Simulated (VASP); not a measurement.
# Eu (Fm-3m) in VASP: notebook

The runs below take Eu through single point, relaxation of cell and atoms, with PBE.

Program: VASP 6.6.1. These are calculated values, not measurements. Logs are shortened: lines on timing, memory, paths and dates and some standing lists are left out, and cuts for length are marked.

## 1. The cell of the first run

The structure is cubic, space group Fm-3m (No. 225). Conventional cell: a = 5.495 Å, b = 5.495 Å, c = 5.495 Å, α = 90.00°, β = 90.00°, γ = 90.00°. Within 5.1 Å of Eu (site symmetry m-3m) lie 12 Eu at 3.89 Å.

This isn't the form of Eu at room conditions, which is bcc.

## 2. Single point, PBE, collinear spin, ferromagnetic start

Input file INCAR:

```
PREC = Accurate
ENCUT = 520
EDIFF = 1E-6
ISMEAR = -1
SIGMA = 0.08
LREAL = F
LASPH = T
NELM = 150
ALGO = Normal
ISIF = 2
LWAVE = F
LCHARG = F
ISPIN = 2
MAGMOM = 7
LORBIT = 11
LMAXMIX = 6
GGA = PE
NBANDS = 18
```

Input file KPOINTS:

```
regular mesh
0
Gamma
  12 12 12
```

Input file POSCAR:

```
Eu
1.0
    0.0000000000      2.7474833960      2.7474833960
    2.7474833960      0.0000000000      2.7474833960
    2.7474833960      2.7474833960      0.0000000000
Eu
1
Direct
    0.0000000000      0.0000000000      0.0000000000
```

Potentials or basis: VASP PAW PBE potentials, release 64 (Eu).

On the command line:

```
> cat potpaw_PBE.64/Eu/POTCAR > POTCAR
> mpirun -np 1 vasp_std > vasp.out
```

OUTCAR:

```text
PREC = Accurate
   ENCUT = 520
   EDIFF = 1E-6
   ISMEAR = -1
   LREAL = F
   LASPH = T
   NELM = 150
   ISIF = 2
   ISPIN = 2
   LORBIT = 11
   GGA = PE

 ion  position               nearest neighbor table
   1  0.000  0.000  0.000-

  LATTYP: Found a face centered cubic cell.
 ALAT       =     5.4949667920

  Lattice vectors:

 A1 = (   0.0000000000,   2.7474833960,   2.7474833960)
 A2 = (   2.7474833960,   0.0000000000,   2.7474833960)
 A3 = (   2.7474833960,   2.7474833960,   0.0000000000)

Analysis of symmetry for initial positions (statically):
=====================================================================
 Subroutine PRICEL returns:
 Original cell was already a primitive cell.

 Routine SETGRP: Setting up the symmetry group for a
 face centered cubic supercell.

 Subroutine GETGRP returns: Found 48 space group operations
 (whereof 48 operations were pure point group operations)
 out of a pool of 48 trial point group operations.

The static configuration has the point symmetry O_h .

Analysis of symmetry for dynamics (positions and initial velocities):
=====================================================================
 Subroutine PRICEL returns:
 Original cell was already a primitive cell.

 Routine SETGRP: Setting up the symmetry group for a
 face centered cubic supercell.

 Subroutine GETGRP returns: Found 48 space group operations
 (whereof 48 operations were pure point group operations)
 out of a pool of 48 trial point group operations.

The dynamic configuration has the point symmetry O_h .

Analysis of structural, dynamic, and magnetic symmetry:
=====================================================================
 Subroutine PRICEL returns:
 Original cell was already a primitive cell.

 Routine SETGRP: Setting up the symmetry group for a
 face centered cubic supercell.

 Subroutine GETGRP returns: Found 48 space group operations
 (whereof 48 operations were pure point group operations)
 out of a pool of 48 trial point group operations.

The overall configuration has the point symmetry O_h .

 Subroutine INISYM returns: Found 48 space group operations
 (whereof 48 operations are pure point group operations),
 and found     1 'primitive' translations

----------------------------------------------------------------------------------------

                                     Primitive cell

  volume of cell :      41.4797

  direct lattice vectors                    reciprocal lattice vectors
     0.000000000  2.747483396  2.747483396    -0.181984721  0.181984721  0.181984721
     2.747483396  0.000000000  2.747483396     0.181984721 -0.181984721  0.181984721
     2.747483396  2.747483396  0.000000000     0.181984721  0.181984721 -0.181984721

  length of vectors
     3.885528281  3.885528281  3.885528281     0.315206783  0.315206783  0.315206783

  position of ions in fractional coordinates (direct lattice)
     0.000000000  0.000000000  0.000000000

  ion indices of the primitive-cell ions
   primitive index   ion index
                 1           1

----------------------------------------------------------------------------------------

 KPOINTS: regular mesh

Automatic generation of k-mesh.
 Grid dimensions read from file:
 generate k-points for:   12   12   12

 Generating k-lattice:

  Cartesian coordinates                     Fractional coordinates (reciprocal lattice)
    -0.015165393  0.015165393  0.015165393     0.083333333  0.000000000  0.000000000
     0.015165393 -0.015165393  0.015165393     0.000000000  0.083333333  0.000000000
     0.015165393  0.015165393 -0.015165393     0.000000000  0.000000000  0.083333333

  Length of vectors
     0.026267232  0.026267232  0.026267232

  Shift w.r.t. Gamma in fractional coordinates (k-lattice)
     0.000000000  0.000000000  0.000000000

 Subroutine IBZKPT returns following result:
 ===========================================

 Found     72 irreducible k-points:

 Following reciprocal coordinates:
            Coordinates               Weight
  0.000000  0.000000  0.000000      1.000000
  0.083333  0.000000  0.000000      8.000000
  0.166667  0.000000  0.000000      8.000000
  0.250000  0.000000  0.000000      8.000000
  0.333333  0.000000  0.000000      8.000000
  0.416667  0.000000  0.000000      8.000000
[... 16 lines left out ...]
  0.500000  0.166667  0.000000     24.000000
 -0.416667  0.166667  0.000000     24.000000
 [... further k-points ...]
   k-points           NKPTS =     72   k-points in BZ     NKDIM =     72   number of bands    NBANDS=     18
   number of dos      NEDOS =    301   number of ions     NIONS =      1
   total plane-waves  NPLWV =  27000
   dimension x,y,z NGX =    30 NGY =   30 NGZ =   30
   dimension x,y,z NGXF=    60 NGYF=   60 NGZF=   60
   ions per type =               1
   NGX,Y,Z   is equivalent  to a cutoff of  12.84, 12.84, 12.84 a.u.
   NGXF,Y,Z  is equivalent  to a cutoff of  25.67, 25.67, 25.67 a.u.
 SYSTEM =  unknown system
   PREC   = accura    normal or accurate (medium, high low for compatibility)
   ISTART =      0    job   : 0-new  1-cont  2-samecut
   ICHARG =      2    charge: 1-file 2-atom 10-const
   ISPIN  =      2    spin polarized calculation?
   LNONCOLLINEAR =      F non collinear calculations
   LSORBIT =      F    spin-orbit coupling
   LASPH  =      T    aspherical Exc in radial PAW
   ENCUT  =  520.0 eV  38.22 Ry    6.18 a.u.   7.22  7.22  7.22*2*pi/ulx,y,z
   NELM   =    150;   NELMIN=  2; NELMDL= -5     # of ELM steps
   EDIFF  = 0.1E-05   stopping-criterion for ELM
   LREAL  =      F    real-space projection
   EDIFFG = 0.1E-04   stopping-criterion for IOM
   NSW    =      0    number of steps for IOM
   IBRION =     -1    ionic relax: 0-MD 1-quasi-New 2-CG
   NFREE  =      0    steps in history (QN), initial steepest desc. (CG)
   ISIF   =      2    stress and relaxation
   ISYM   =      2    0-nonsym 1-usesym 2-fastsym
   POTIM  = 0.5000    time-step for ionic-motion
   TEBEG  =    0.0;   TEEND  =   0.0 temperature during run
   PSTRESS=    0.0 pullay stress
   NELECT =      17.0000    total number of electrons
   NUPDOWN=      -1.0000    fix difference up-down
   EMIN   =  10.00;   EMAX   =-10.00  energy-range for DOS
   EFERMI =   0.00;   METHOD = LEGACY
   ISMEAR =    -1;   SIGMA  =   0.08  broadening in eV -4-tet -1-fermi 0-gaus
   EFERMI_NEDOS =   21; number of points for ismear=-14 and -15
   IALGO  =     38    algorithm
   IMIX   =      4    mixing-type and parameters
     AMIX     =   0.40;   BMIX     =  1.00
     AMIX_MAG =   1.60;   BMIX_MAG =  1.00
  volume/ion in A,a.u.               =      41.48       279.92
  Fermi-wavevector in a.u.,A,eV,Ry     =   1.216035  2.297973 20.119493  1.478741
  Thomas-Fermi vector in A             =   2.351402
   LORBIT       =     11    0 simple, 1 ext, 2 COOP (PROOUT), +10 PAW based schemes
   GGA     = PE    functional components
   LHFCALC =     F    Hartree Fock is set to
   AEXX    =    0.0000 exact exchange contribution
   IVDW    =     0    specifies the selected vdW correction
   LEPSILON=     F    determine dielectric tensor
   LRPA    =     F    only Hartree local field effects (RPA)
 spin polarized calculation
  energy-cutoff  :      520.00
  volume of cell :       41.48
 maximum number of plane-waves:      1139
 NGX is ok and might be reduce to    30

 number of electron      16.9999995 magnetization       7.4883560

 Free energy of the ion-electron system (eV)
  ---------------------------------------------------
  ext. energy  EPLUGINS =         0.00000000
  ---------------------------------------------------
  free energy    TOTEN  =       -11.48085005 eV

  energy without entropy =      -11.43690574  energy(sigma->0) =      -11.45887790

 E-fermi :   2.1013     XC(G=0):  -8.8707

 val. band max:        2.0908691660   @ k =   0.3333   0.3333   0.0000
 cond. band min:       2.1367148655   @ k =  -0.3333   0.2500   0.0833
 fundamental gap:      0.0458456995
 Fermi energy:         2.1012661549

 spin component 1

 k-point     1 :       0.0000    0.0000    0.0000
  band No.  band energies     occupation
      1     -39.5080      1.00000
      2     -18.0500      1.00000
      3     -18.0500      1.00000
      4     -18.0500      1.00000
      5      -2.3306      1.00000
      6       1.4918      0.99951
[... 10 lines left out ...]
     17       5.8451      0.00000
     18      10.3837      0.00000

 k-point     2 :       0.0833    0.0000    0.0000
  band No.  band energies     occupation
      1     -39.5057      1.00000
      2     -18.0828      1.00000
      3     -18.0542      1.00000
      4     -18.0542      1.00000
      5      -2.1762      1.00000
      6       1.4907      0.99952
[... 10 lines left out ...]
     17       5.7646      0.00000
     18      10.7217      0.00000

 k-point     3 :       0.1667    0.0000    0.0000
  band No.  band energies     occupation
      1     -39.4994      1.00000
      2     -18.1710      1.00000
      3     -18.0657      1.00000
      4     -18.0657      1.00000
      5      -1.7386      1.00000
      6       1.4899      0.99952
[... 10 lines left out ...]
     17       5.6601      0.00000
     18      11.0830      0.00000

 k-point     4 :       0.2500    0.0000    0.0000
  band No.  band energies     occupation
      1     -39.4909      1.00000
      2     -18.2884      1.00000
      3     -18.0813      1.00000
      4     -18.0813      1.00000
      5      -1.1002      1.00000
      6       1.4989      0.99946
[... 375 lines left out ...]
      4     -18.1387      1.00000
      5       0.2263      1.00000
      6       1.5233      0.99927
[... 10 lines left out ...]
     17       7.2056      0.00000
     18       9.6495      0.00000

 k-point    23 :       0.5000    0.1667    0.0000
  band No.  band energies     occupation
      1     -39.4709      1.00000
      2     -18.4671      1.00000
      3     -18.1820      1.00000
      4     -18.1388      1.00000
      5       0.6501      1.00000
      6       1.5046      0.99942
[... 10 lines left out ...]
     17       7.3265      0.00000
     18       8.6934      0.00000

 k-point    24 :      -0.4167    0.1667    0.0000
  band No.  band energies     occupation
      1     -39.4703      1.00000
      2     -18.4710      1.00000
      3     -18.1974      1.00000
      4     -18.1293      1.00000
      5       0.7315      1.00000
      6       1.4966      0.99948
[... 10 lines left out ...]
     17       7.6384      0.00000
     18       8.7384      0.00000

 [... further k-points ...]

 spin component 2

 k-point     1 :       0.0000    0.0000    0.0000
  band No.  band energies     occupation
      1     -36.3573      1.00000
      2     -15.6807      1.00000
      3     -15.6807      1.00000
      4     -15.6807      1.00000
      5      -1.3529      1.00000
      6       5.0531      0.00000
[... 10 lines left out ...]
     17       7.0623      0.00000
     18      12.0495      0.00000

 k-point     2 :       0.0833    0.0000    0.0000
  band No.  band energies     occupation
      1     -36.3543      1.00000
      2     -15.7216      1.00000
      3     -15.6857      1.00000
      4     -15.6857      1.00000
      5      -1.1914      1.00000
      6       4.7827      0.00000
[... 10 lines left out ...]
     17       7.0554      0.00000
     18      12.3438      0.00000

 k-point     3 :       0.1667    0.0000    0.0000
  band No.  band energies     occupation
      1     -36.3463      1.00000
      2     -15.8314      1.00000
      3     -15.6995      1.00000
      4     -15.6995      1.00000
      5      -0.7356      1.00000
      6       4.3029      0.00000
[... 10 lines left out ...]
     17       7.1159      0.00000
     18      12.2617      0.00000

 k-point     4 :       0.2500    0.0000    0.0000
  band No.  band energies     occupation
      1     -36.3353      1.00000
      2     -15.9765      1.00000
      3     -15.7183      1.00000
      4     -15.7183      1.00000
      5      -0.0756      1.00000
      6       3.8799      0.00000
[... 375 lines left out ...]
      4     -15.7883      1.00000
      5       1.2791      0.99997
      6       3.2915      0.00000
[... 10 lines left out ...]
     17       8.5836      0.00000
     18      10.9627      0.00000

 k-point    23 :       0.5000    0.1667    0.0000
  band No.  band energies     occupation
      1     -36.3096      1.00000
      2     -16.1944      1.00000
      3     -15.8418      1.00000
      4     -15.7882      1.00000
      5       1.7434      0.98872
      6       3.1797      0.00000
[... 10 lines left out ...]
     17       8.7048      0.00000
     18      10.0789      0.00000

 k-point    24 :      -0.4167    0.1667    0.0000
  band No.  band energies     occupation
      1     -36.3089      1.00000
      2     -16.1993      1.00000
      3     -15.8608      1.00000
      4     -15.7763      1.00000
      5       1.8453      0.96080
      6       3.2039      0.00000
[... 10 lines left out ...]
     17       9.0389      0.00000
     18      10.1186      0.00000

 [... further k-points ...]

------------------------ aborting loop because EDIFF is reached ----------------------------------------

  FORCE on cell =-STRESS in cart. coord.  units (eV):
  Direction    XX          YY          ZZ          XY          YZ          ZX
  --------------------------------------------------------------------------------------
  -------------------------------------------------------------------------------------
  Total       -0.0599568     -0.0599568     -0.0599568     -0.0000000      0.0000000      0.0000000
  in kB       -2.3158676     -2.3158676     -2.3158676     -0.0000000      0.0000000      0.0000000
  external PRESSURE =      -2.3158676 kB  Pullay stress =       0.0000000 kB

 VOLUME and BASIS-vectors are now :
 -----------------------------------------------------------------------------
  energy-cutoff  :      520.00
  volume of cell :       41.48
      direct lattice vectors                 reciprocal lattice vectors
     0.000000000  2.747483396  2.747483396    -0.181984721  0.181984721  0.181984721
     2.747483396  0.000000000  2.747483396     0.181984721 -0.181984721  0.181984721
     2.747483396  2.747483396  0.000000000     0.181984721  0.181984721 -0.181984721

 POSITION                                       TOTAL-FORCE (eV/Angst)
 -----------------------------------------------------------------------------------
      0.00000      0.00000      0.00000         0.000000      0.000000      0.000000
 -----------------------------------------------------------------------------------
    total drift:                               -0.000000     -0.000000      0.000000

  FREE ENERGIE OF THE ION-ELECTRON SYSTEM (eV)
  ---------------------------------------------------
  free  energy   TOTEN  =       -11.4808500474 eV

  energy  without entropy=      -11.4369057441  energy(sigma->0) =      -11.45887790

 total charge

# of ion       s       p       d       f       tot
--------------------------------------------------
    1        2.085   5.706   0.324   6.620  14.734

 magnetization (x)

# of ion       s       p       d       f       tot
--------------------------------------------------
    1       -0.000  -0.087   0.189   6.618   6.720
```

It took 2.1 min on 1 thread of Intel Xeon Platinum 8559C (Emerald Rapids), shared host; peak memory 0.26 GiB.

Results:

```
Free energy                                           : -11.4809 eV
Pressure                                              : -0.2 GPa
Net moment                                            : 7.49 μB per cell
Site moments                                          : Eu +6.72 μB
Valence electrons inside the program's atomic spheres : Eu 14.73
```

Caveat: spin-orbit coupling is left out, which moves the levels of the heavy elements; semilocal functionals describe open f shells poorly, which spoils levels, moments and volumes. The state reached can hang on the start; a lower one may exist.

(Continued in part 2 of 2.)
